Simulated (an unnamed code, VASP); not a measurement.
One calculation of HgH, two programs

```
CELL_PARAMETERS angstrom
5.85333 0.00000 0.00000
-2.92667 5.06914 0.00000
0.00000 0.00000 3.09860
ATOMIC_POSITIONS crystal
Hg 0.33333 0.66667 0.50000
Hg 0.00000 0.00000 0.00000
Hg 0.66667 0.33333 0.50000
H 0.00000 0.50000 0.00000
H 0.50000 0.00000 0.00000
H 0.50000 0.50000 0.00000
```

Alike in both runs: task relaxation of cell and atoms; functional PBE; k mesh 6 × 6 × 10; occupations gaussian, width 0.1 eV; no spin polarisation.

```csv
,VASP,unnamed code
version,VASP 6.6.1,unnamed code
potentials or method,"VASP PAW PBE potentials, release 64 (Hg, H)","scalar-relativistic, plane waves, PAW"
plane-wave cutoff (eV),600,420
valence electrons in the cell,39,63
```

```tsv
	VASP	unnamed code	unnamed code less VASP
gap on the k mesh at the Fermi level, each at its own relaxed structure (eV)	none	none	-
relaxed volume (Å³/atom)	15.60	15.54	-0.065
relaxed length of the cell vector where the two differ most in proportion (Å)	3.022	3.011	-0.0109
```

A gap of «none» marks a metal or a gap that the smearing closes. VASP's potentials hold 39 valence electrons a cell and the unnamed code's 63, so a difference there can come from the potentials and not from the codes.

Spin-orbit coupling is off throughout.

Time and hardware:

- unnamed code: 14 s of wall time on 2 threads of an Arm Neoverse V2, started by `dft run input.yaml --threads 2 --pin off --max-ram 5120MiB --backend cpu --events-out ev --progress --plain --runs-dir out`.

Each run was timed once on a host shared with other jobs, which can slow it. The unnamed code's time covers its whole relaxation, of 5 steps. The unnamed code was a development build. These times show the scale of the cost.
